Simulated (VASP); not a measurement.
# PbIBr in VASP: further runs

Runs on PbIBr. Level: PBE+D3(BJ). Tasks: single point.

Program: VASP 6.6.1. These are calculated values, not measurements. Logs are shortened: lines on timing, memory, paths and dates and some standing lists are left out, and cuts for length are marked.

**1. The cell of the first run**

The cell holds a slab with vacuum, 3 atoms: a = 3.566 Å, b = 3.566 Å, c = 23.347 Å, α = 90.00°, β = 90.00°, γ = 120.00°.

**2. Single point, PBE+D3(BJ)**

INCAR reads:

```
SYSTEM = PbIBr
PREC     = Accurate       ! precision mode
ENCUT    = 400            ! plane-wave cutoff, eV
EDIFF    = 1E-6           ! SCF threshold, eV
ISMEAR   = 0              ! smearing method
SIGMA    = 0.05           ! smearing width, eV
LREAL    = .FALSE.        ! projectors in reciprocal space
LASPH    = .TRUE.         ! aspherical terms in the spheres
NELM     = 120            ! most SCF steps
ALGO     = Normal         ! electronic algorithm
ISIF     = 2              ! what is computed and relaxed
LWAVE    = .FALSE.        ! write WAVECAR
LCHARG   = .FALSE.        ! write CHGCAR
LDIPOL   = .TRUE.       
IDIPOL   = 3            
DIPOL    = 0.5 0.5 0.500
GGA      = PE             ! functional
IVDW     = 12             ! dispersion correction
NBANDS   = 21             ! bands
GGA_COMPAT= .FALSE.      
NELMDL   = -8
```

KPOINTS reads:

```
Automatic mesh
0
G
  12 12 1
  0 0 0
```

POSCAR reads:

```
PbIBr
1.0
    3.5655337600      0.0000000000      0.0000000000
   -1.7827668800      3.0878428100      0.0000000000
    0.0000000000      0.0000000000     23.3474009552
Pb Br I
1 1 1
Direct
    0.0000000000      0.0000000000      0.5000000000
    0.3333333300      0.6666666700      0.5716868006
    0.3333333300      0.6666666700      0.4283131994
```

Potentials or basis: VASP PAW PBE potentials, release 64 (Pb_d, Br, I).

Run with:

```console
> cat potpaw_PBE.64/Pb_d/POTCAR potpaw_PBE.64/Br/POTCAR potpaw_PBE.64/I/POTCAR > POTCAR
> mpirun -np 1 vasp_std > vasp.out
```

OUTCAR:

```text
SYSTEM = PbIBr
   PREC = Accurate
   ENCUT = 400
   EDIFF = 1E-6
   ISMEAR = 0
   LREAL = .FALSE.
   LASPH = .TRUE.
   NELM = 120
   ISIF = 2
   GGA = PE
   IVDW = 12
   NELMDL = -8
 IVDW          = 12

 ion  position               nearest neighbor table
   1  0.000  0.000  0.500-   2 2.65   3 2.65   2 2.65   3 2.65   2 2.65   3 2.65
   2  0.333  0.667  0.572-   1 2.65   1 2.65   1 2.65
   3  0.333  0.667  0.428-   1 2.65   1 2.65   1 2.65

  LATTYP: Found a hexagonal cell.
 ALAT       =     3.5655337600
 C/A-ratio  =     6.5480801829

  Lattice vectors:

 A1 = (   3.5655337600,   0.0000000000,   0.0000000000)
 A2 = (  -1.7827668800,   3.0878428100,   0.0000000000)
 A3 = (   0.0000000000,   0.0000000000,  23.3474009552)

Analysis of symmetry for initial positions (statically):
=====================================================================
 Subroutine PRICEL returns:
 Original cell was already a primitive cell.

 Routine SETGRP: Setting up the symmetry group for a
 hexagonal supercell.

 Subroutine GETGRP returns: Found  6 space group operations
 (whereof  6 operations were pure point group operations)
 out of a pool of 24 trial point group operations.

The static configuration has the point symmetry C_3v.

Analysis of symmetry for dynamics (positions and initial velocities):
=====================================================================
 Subroutine PRICEL returns:
 Original cell was already a primitive cell.

 Routine SETGRP: Setting up the symmetry group for a
 hexagonal supercell.

 Subroutine GETGRP returns: Found  6 space group operations
 (whereof  6 operations were pure point group operations)
 out of a pool of 24 trial point group operations.

The dynamic configuration has the point symmetry C_3v.

 Subroutine INISYM returns: Found  6 space group operations
 (whereof  6 operations are pure point group operations),
 and found     1 'primitive' translations

----------------------------------------------------------------------------------------

                                     Primitive cell

  volume of cell :     257.0504

  direct lattice vectors                    reciprocal lattice vectors
     3.565533760  0.000000000  0.000000000     0.280462917  0.161925341  0.000000000
    -1.782766880  3.087842810  0.000000000     0.000000000  0.323850682  0.000000000
     0.000000000  0.000000000 23.347400955     0.000000000  0.000000000  0.042831320

  length of vectors
     3.565533760  3.565533756 23.347400955     0.323850682  0.323850682  0.042831320

  position of ions in fractional coordinates (direct lattice)
     0.000000000  0.000000000  0.500000000
     0.333333330  0.666666670  0.571686801
     0.333333330  0.666666670  0.428313199

  ion indices of the primitive-cell ions
   primitive index   ion index
                 1           1
                 2           2
                 3           3

----------------------------------------------------------------------------------------

 KPOINTS: Automatic mesh

Automatic generation of k-mesh.
 Grid dimensions read from file:
 generate k-points for:   12   12    1

 Generating k-lattice:

  Cartesian coordinates                     Fractional coordinates (reciprocal lattice)
     0.023371910  0.013493778  0.000000000     0.083333333  0.000000000  0.000000000
     0.000000000  0.026987557  0.000000000     0.000000000  0.083333333  0.000000000
     0.000000000  0.000000000  0.042831320     0.000000000  0.000000000  1.000000000

  Length of vectors
     0.026987557  0.026987557  0.042831320

  Shift w.r.t. Gamma in fractional coordinates (k-lattice)
     0.000000000  0.000000000  0.000000000

 Subroutine IBZKPT returns following result:
 ===========================================

 Found     19 irreducible k-points:

 Following reciprocal coordinates:
            Coordinates               Weight
  0.000000  0.000000  0.000000      1.000000
  0.083333  0.000000  0.000000      6.000000
  0.166667  0.000000  0.000000      6.000000
  0.250000  0.000000  0.000000      6.000000
  0.333333  0.000000  0.000000      6.000000
  0.416667  0.000000  0.000000      6.000000
[... 11 lines left out ...]
  0.333333  0.250000  0.000000     12.000000
  0.333333  0.333333  0.000000      2.000000
   k-points           NKPTS =     19   k-points in BZ     NKDIM =     19   number of bands    NBANDS=     21
   number of dos      NEDOS =    301   number of ions     NIONS =      3
   total plane-waves  NPLWV =  92160
   dimension x,y,z NGX =    24 NGY =   24 NGZ =  160
   dimension x,y,z NGXF=    48 NGYF=   48 NGZF=  320
   ions per type =               1   1   1
   NGX,Y,Z   is equivalent  to a cutoff of  11.19, 11.19, 11.39 a.u.
   NGXF,Y,Z  is equivalent  to a cutoff of  22.38, 22.38, 22.79 a.u.
 SYSTEM =  PbIBr
   PREC   = accura    normal or accurate (medium, high low for compatibility)
   ISTART =      0    job   : 0-new  1-cont  2-samecut
   ICHARG =      2    charge: 1-file 2-atom 10-const
   ISPIN  =      1    spin polarized calculation?
   LNONCOLLINEAR =      F non collinear calculations
   LSORBIT =      F    spin-orbit coupling
   LASPH  =      T    aspherical Exc in radial PAW
   ENCUT  =  400.0 eV  29.40 Ry    5.42 a.u.   5.81  5.81 38.07*2*pi/ulx,y,z
   NELM   =    120;   NELMIN=  2; NELMDL= -8     # of ELM steps
   EDIFF  = 0.1E-05   stopping-criterion for ELM
   LREAL  =      F    real-space projection
   EDIFFG = 0.1E-04   stopping-criterion for IOM
   NSW    =      0    number of steps for IOM
   IBRION =     -1    ionic relax: 0-MD 1-quasi-New 2-CG
   NFREE  =      0    steps in history (QN), initial steepest desc. (CG)
   ISIF   =      2    stress and relaxation
   ISYM   =      2    0-nonsym 1-usesym 2-fastsym
   POTIM  = 0.5000    time-step for ionic-motion
   TEBEG  =    0.0;   TEEND  =   0.0 temperature during run
   PSTRESS=    0.0 pullay stress
   NELECT =      28.0000    total number of electrons
   NUPDOWN=      -1.0000    fix difference up-down
   EMIN   =  10.00;   EMAX   =-10.00  energy-range for DOS
   EFERMI =   0.00;   METHOD = LEGACY
   ISMEAR =     0;   SIGMA  =   0.05  broadening in eV -4-tet -1-fermi 0-gaus
   EFERMI_NEDOS =   21; number of points for ismear=-14 and -15
   IALGO  =     38    algorithm
   IMIX   =      4    mixing-type and parameters
     AMIX     =   0.40;   BMIX     =  1.00
     AMIX_MAG =   1.60;   BMIX_MAG =  1.00
  volume/ion in A,a.u.               =      85.68       578.22
  Fermi-wavevector in a.u.,A,eV,Ry     =   0.781846  1.477475  8.317020  0.611284
  Thomas-Fermi vector in A             =   1.885448
   LORBIT       =      0    0 simple, 1 ext, 2 COOP (PROOUT), +10 PAW based schemes
   GGA     = PE    functional components
   LHFCALC =     F    Hartree Fock is set to
   AEXX    =    0.0000 exact exchange contribution
   IVDW    =    12    specifies the selected vdW correction
   LEPSILON=     F    determine dielectric tensor
   LRPA    =     F    only Hartree local field effects (RPA)
 non-spin polarized calculation
 Gauss-broadening in eV      SIGMA  =   0.05
  energy-cutoff  :      400.00
  volume of cell :      257.05
 maximum number of plane-waves:      4688
 NGX is ok and might be reduce to    24
   NGX = 11   NGY = 11   NGZ = 77

 number of electron      27.9999994 magnetization

 dipolmoment           0.000000      0.000000      0.045744 electrons x Angstroem

 Free energy of the ion-electron system (eV)
  ---------------------------------------------------
  ext. energy  EPLUGINS =         0.00000000
  ---------------------------------------------------
  free energy    TOTEN  =        -3.71809117 eV

  energy without entropy =       -3.71809117  energy(sigma->0) =       -3.71809117

 E-fermi :  -0.7274     XC(G=0):  -3.3661

 val. band max:       -0.9998378387   @ k =   0.1667   0.0833   0.0000
 cond. band min:      -0.1571645011   @ k =   0.3333   0.3333   0.0000
 fundamental gap:      0.8426733376
 Fermi energy:        -0.7273598424

 k-point     1 :       0.0000    0.0000    0.0000
  band No.  band energies     occupation
      1     -18.7011      2.00000
      2     -18.7011      2.00000
      3     -18.6830      2.00000
      4     -18.5565      2.00000
      5     -18.5409      2.00000
      6     -18.5409      2.00000
[... 13 lines left out ...]
     20       3.6346      0.00000
     21       4.5294      0.00000

 k-point     2 :       0.0833    0.0000    0.0000
  band No.  band energies     occupation
      1     -18.8112      2.00000
      2     -18.6835      2.00000
      3     -18.6267      2.00000
      4     -18.6039      2.00000
      5     -18.5443      2.00000
      6     -18.4184      2.00000
[... 13 lines left out ...]
     20       3.7553      0.00000
     21       4.6458      0.00000

 k-point     3 :       0.1667    0.0000    0.0000
  band No.  band energies     occupation
      1     -18.9035      2.00000
      2     -18.7753      2.00000
      3     -18.6369      2.00000
      4     -18.5708      2.00000
      5     -18.5516      2.00000
      6     -18.1012      2.00000
[... 13 lines left out ...]
     20       4.0548      0.00000
     21       4.9549      0.00000

 k-point     4 :       0.2500    0.0000    0.0000
  band No.  band energies     occupation
      1     -18.9781      2.00000
      2     -18.9370      2.00000
      3     -18.5964      2.00000
      4     -18.5371      2.00000
      5     -18.5273      2.00000
      6     -17.6670      2.00000
[... 13 lines left out ...]
     20       4.5411      0.00000
     21       5.3961      0.00000

 k-point     5 :       0.3333    0.0000    0.0000
  band No.  band energies     occupation
      1     -19.0674      2.00000
      2     -19.0365      2.00000
      3     -18.6000      2.00000
      4     -18.4850      2.00000
      5     -18.4769      2.00000
      6     -17.1823      2.00000
[... 13 lines left out ...]
     20       5.1814      0.00000
     21       5.7179      0.00000

 k-point     6 :       0.4167    0.0000    0.0000
  band No.  band energies     occupation
      1     -19.1488      2.00000
      2     -19.0756      2.00000
      3     -18.6092      2.00000
      4     -18.4544      2.00000
      5     -18.4251      2.00000
      6     -16.7757      2.00000
[... 13 lines left out ...]
     20       5.9347      0.00000
     21       6.3138      0.00000

 k-point     7 :       0.5000    0.0000    0.0000
  band No.  band energies     occupation
      1     -19.1765      2.00000
      2     -19.0893      2.00000
      3     -18.6130      2.00000
      4     -18.4432      2.00000
      5     -18.4056      2.00000
      6     -16.6127      2.00000
[... 13 lines left out ...]
     20       6.4540      0.00000
     21       6.6502      0.00000
[... 171 lines left out ...]
      1     -19.1441      2.00000
      2     -19.0247      2.00000
      3     -18.6520      2.00000
      4     -18.5013      2.00000
      5     -18.4301      2.00000
      6     -16.6248      2.00000
[... 13 lines left out ...]
     20       6.2244      0.00000
     21       6.6031      0.00000

 k-point    16 :       0.4167    0.1667    0.0000
  band No.  band energies     occupation
      1     -19.1640      2.00000
      2     -19.0323      2.00000
      3     -18.6595      2.00000
      4     -18.4810      2.00000
      5     -18.4282      2.00000
      6     -16.4832      2.00000
[... 13 lines left out ...]
     20       6.6786      0.00000
     21       6.8368      0.00000

 k-point    17 :       0.2500    0.2500    0.0000
  band No.  band energies     occupation
      1     -19.1321      2.00000
      2     -18.9982      2.00000
      3     -18.6662      2.00000
      4     -18.5322      2.00000
      5     -18.4316      2.00000
      6     -16.6287      2.00000
[... 13 lines left out ...]
     20       5.9151      0.00000
     21       6.3471      0.00000

 k-point    18 :       0.3333    0.2500    0.0000
  band No.  band energies     occupation
      1     -19.1544      2.00000
      2     -18.9932      2.00000
      3     -18.6884      2.00000
      4     -18.5186      2.00000
      5     -18.4304      2.00000
      6     -16.4097      2.00000
[... 13 lines left out ...]
     20       6.6091      0.00000
     21       6.8341      0.00000

 k-point    19 :       0.3333    0.3333    0.0000
  band No.  band energies     occupation
      1     -19.1558      2.00000
      2     -18.9780      2.00000
      3     -18.7040      2.00000
      4     -18.5272      2.00000
      5     -18.4318      2.00000
      6     -16.3303      2.00000
[... 13 lines left out ...]
     20       6.9235      0.00000
     21       6.9716      0.00000

------------------------ aborting loop because EDIFF is reached ----------------------------------------

 vacuum level on the upper side and lower side of the slab       (xc-potential included)         0.297        -0.413

 Edisp (eV)   -0.98129

 E8    (eV) :    -0.4731

  FORCE on cell =-STRESS in cart. coord.  units (eV):
  Direction    XX          YY          ZZ          XY          YZ          ZX
  --------------------------------------------------------------------------------------
  -------------------------------------------------------------------------------------
  Total      20.23650    20.23650    23.31804    -0.00000     0.00000     0.00000
  in kB     126.13268   126.13268   145.33973    -0.00000     0.00000     0.00000
  external pressure =      132.54 kB  Pullay stress =        0.00 kB

 VOLUME and BASIS-vectors are now :
 -----------------------------------------------------------------------------
  energy-cutoff  :      400.00
  volume of cell :      257.05
      direct lattice vectors                 reciprocal lattice vectors
     3.565533760  0.000000000  0.000000000     0.280462917  0.161925341  0.000000000
    -1.782766880  3.087842810  0.000000000     0.000000000  0.323850682  0.000000000
     0.000000000  0.000000000 23.347400955     0.000000000  0.000000000  0.042831320

 POSITION                                       TOTAL-FORCE (eV/Angst)
 -----------------------------------------------------------------------------------
      0.00000      0.00000     11.67370        -0.000000      0.000000      3.414731
     -0.00000      2.05856     13.34740         0.000000     -0.000000      5.270090
     -0.00000      2.05856     10.00000        -0.000000     -0.000000     -8.684821
 -----------------------------------------------------------------------------------
    total drift:                                0.000019     -0.000011      0.000149

  FREE ENERGIE OF THE ION-ELECTRON SYSTEM (eV)
  ---------------------------------------------------
  free  energy   TOTEN  =        -4.6993806787 eV

  energy  without entropy=       -4.6993806787  energy(sigma->0) =       -4.69938068

 vacuum level on the upper side and lower side of the slab         3.901         3.152
```

Run time: 1.9 min. Hardware: 1 thread of Intel Xeon 8481C, shared host; peak memory 0.32 GiB.

Results:

```yaml
Free_energy: -4.6994 eV
Largest_force: 8.685 eV/Å
Band_gap_on_the_k_mesh: 0.84 eV (least direct gap 1.86 eV)
Dispersion_energy_per_atom: -0.327 eV
```

Forces in eV/Å, atoms in the order of the input:
```
Pb   0.000  0.000  3.415
Br   0.000  0.000  5.270
I    0.000  0.000 -8.685
```

Levels at points of the mesh, in eV from the valence-band top:
```tsv
k point	band 10	band 11	band 12	band 13	band 14	band 15	band 16	band 17	band 18	band 19
(0.00, 0.00, 0.00)	-2.58	-2.58	-1.56	-1.56	-0.92	3.40	3.55	3.81	3.81	4.60
(0.50, 0.00, 0.00)	-6.18	-4.36	-2.60	-2.48	-1.97	1.32	2.90	4.37	5.18	6.14
```

Caveat: spin-orbit coupling is left out, which moves the levels of the heavy elements.

**3. Single point, PBE+D3(BJ)**

This run uses another cell than the first one.

INCAR reads:

```
PREC = Accurate
ENCUT = 400
EDIFF = 1E-6
ISMEAR = 0
SIGMA = 0.05
LREAL = False
LASPH = True
NELM = 120
ALGO = Normal
ISIF = 2
LWAVE = False
LCHARG = False
LDIPOL = True
IDIPOL = 3
DIPOL = 0.5 0.5 0.500
GGA = PE
IVDW = 12
NBANDS = 21
GGA_COMPAT = False
NELMDL = -8
```

KPOINTS reads:

```
regular mesh
0
Gamma
  12 12 1
```

POSCAR reads:

```
PbIBr
1.0
    4.3301734497      0.0000000000      0.0000000000
   -2.1650867249      3.7500402103      0.0000000000
    0.0000000000      0.0000000000     23.3474009552
Pb Br I
1 1 1
Direct
    0.0000000000      0.0000000000      0.5039549606
    0.3333333333      0.6666666667      0.5816043956
    0.3333333333      0.6666666667      0.4144406438
```

Potentials or basis: VASP PAW PBE potentials, release 64 (Pb_d, Br, I).

Run with:

```console
> cat potpaw_PBE.64/Pb_d/POTCAR potpaw_PBE.64/Br/POTCAR potpaw_PBE.64/I/POTCAR > POTCAR
> mpirun -np 1 vasp_std > vasp.out
```

Wall time 3.2 min (1 thread of Intel Xeon 8481C, shared host); peak memory 0.39 GiB.

Results (log left out):

```yaml
Free_energy: -9.4798 eV
Largest_force: 0.009 eV/Å
Band_gap_on_the_k_mesh: 2.81 eV (least direct gap 3.06 eV)
Dispersion_energy_per_atom: -0.203 eV
```

Forces in eV/Å, atoms in the order of the input:
```
Pb   0.000  0.000  0.002
Br   0.000  0.000 -0.009
I    0.000  0.000  0.007
```

Levels at points of the mesh, in eV from the valence-band top:
| k point | band 10 | band 11 | band 12 | band 13 | band 14 | band 15 | band 16 | band 17 | band 18 | band 19 |
| --- | --- | --- | --- | --- | --- | --- | --- | --- | --- | --- |
| (0.00, 0.00, 0.00) | -0.99 | -0.99 | -0.48 | -0.02 | -0.02 | 3.27 | 4.08 | 4.08 | 6.09 | 6.53 |
| (0.50, 0.00, 0.00) | -2.39 | -1.56 | -0.71 | -0.51 | -0.43 | 2.89 | 4.11 | 4.29 | 7.09 | 7.71 |

Caveat: spin-orbit coupling is left out, which moves the levels of the heavy elements.
